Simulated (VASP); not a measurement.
# CsH: relaxation of cell and atoms with r2SCAN

Crystal: CsH.

```
CELL_PARAMETERS angstrom
3.82000 0.00000 0.00000
0.00000 3.82000 0.00000
0.00000 0.00000 3.82000
ATOMIC_POSITIONS crystal
Cs 0.00000 0.00000 0.00000
H 0.50000 0.50000 0.50000
```

```yaml
Program: VASP 6.6.1
Task: relaxation of cell and atoms
Functional: r2SCAN
Potentials_or_basis: VASP PAW PBE potentials, release 64 (Cs_sv, H)
Cutoff: 550 eV
k_mesh: 6 × 6 × 6
Occupations: fermi-dirac, width 0.02 eV
Spin: no spin polarisation
Dipole_correction: no
Further_INCAR_settings: ALGO = Normal; EDIFF = 1e-07; IBRION = 2; EDIFFG = -0.01; NSW = 80; ISIF = 3
```

The pressure after relaxing is 0.0 GPa and the band gap on the k mesh is 3.15 eV.

Final structure:
```
Cs H
1.0
     3.82000    0.00000    0.00000
     0.00000    3.82000    0.00000
     0.00000    0.00000    3.82000
Cs H
1 1
Direct
  0.00000 0.00000 0.00000
  0.50000 0.50000 0.50000
```

Levels at points of the mesh, in eV from the valence-band top:
```tsv
k point	band 3	band 4	band 5	band 6	band 7	band 8
(0.00, 0.00, 0.00)	-8.18	-8.18	-1.90	3.81	3.81	7.96
(0.50, 0.00, 0.00)	-8.02	-8.02	-0.25	3.20	4.60	6.60
(0.50, 0.50, 0.00)	-9.38	-7.88	-1.22	4.99	6.84	7.41
(0.50, 0.50, 0.50)	-9.16	-9.16	0.00	3.15	3.15	3.15
```

It took 92 s on 1 thread of Intel(R) Xeon(R) Processor (Emerald Rapids), on a shared host, peak memory 0.17 GiB.

Caveat: the relaxation stopped at its first step, so nothing moved; the PAW data sets were made with another functional, which shifts forces and pressure a little; spin-orbit coupling is left out, which moves the levels of the heavy elements. A k mesh can miss the band edges.
